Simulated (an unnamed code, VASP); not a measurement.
# Ga2GeSe2 in VASP and in the unnamed code

```
Ga Ge Se
1.0
     1.92586    1.11189    9.43387
    -1.92586    1.11189    9.43387
     0.00000   -2.22379    9.43387
Ga Ge Se
2 1 2
Cartesian
  0.0000 0.0000 6.2149
  0.0000 0.0000 22.0867
  0.0000 0.0000 0.0000
  0.0000 0.0000 17.2153
  0.0000 0.0000 11.0863
```

Change from the starting cell: species swapped into the Bi2Te2Se type (R-3m, No. 166).

Alike in both runs: task relaxation of cell and atoms; functional PBE; k mesh 4 × 4 × 4; occupations gaussian, width 0.15 eV; no spin polarisation.

|  | VASP | unnamed code |
| --- | --- | --- |
| version | VASP 6.6.1 | unnamed code |
| potentials or method | VASP PAW PBE potentials, release 64 (Ga_d, Ge_d, Se) | scalar-relativistic, plane waves, PAW |
| plane-wave cutoff (eV) | 600 | 420 |
| valence electrons in the cell | 52 | 72 |

```tsv
	VASP	unnamed code	unnamed code less VASP
gap on the k mesh at the Fermi level, each at its own relaxed structure (eV)	none	none	-
relaxed volume (Å³/atom)	22.70	22.60	-0.100
relaxed length of the cell vector where the two differ most in proportion (Å)	8.228	8.358	+0.1298
```

A gap of «none» marks a metal or a gap that the smearing closes. VASP's potentials hold 52 valence electrons a cell and the unnamed code's 72, so a difference there can come from the potentials and not from the codes.

The k mesh is coarse, so the values compare programs but aren't converged.

Cost of the runs:

|  | VASP | unnamed code |
| --- | --- | --- |
| wall time | not given | 88 s |
| run on | 1 core | 1 thread |
| processor | Intel Xeon 6975P-C (Granite Rapids) | AMD EPYC (Zen 3) |
| launch command | `mpirun -np 1 vasp_std > vasp.out` | `dft run input.yaml --threads 1 --pin off --max-ram 2560MiB --backend cpu --events-out ev --progress --plain --runs-dir out` |

Each run was timed once on a shared host, so it is rough. The unnamed code's time covers its whole relaxation, of 6 steps. The unnamed code was a development build. These times show the scale of the cost.
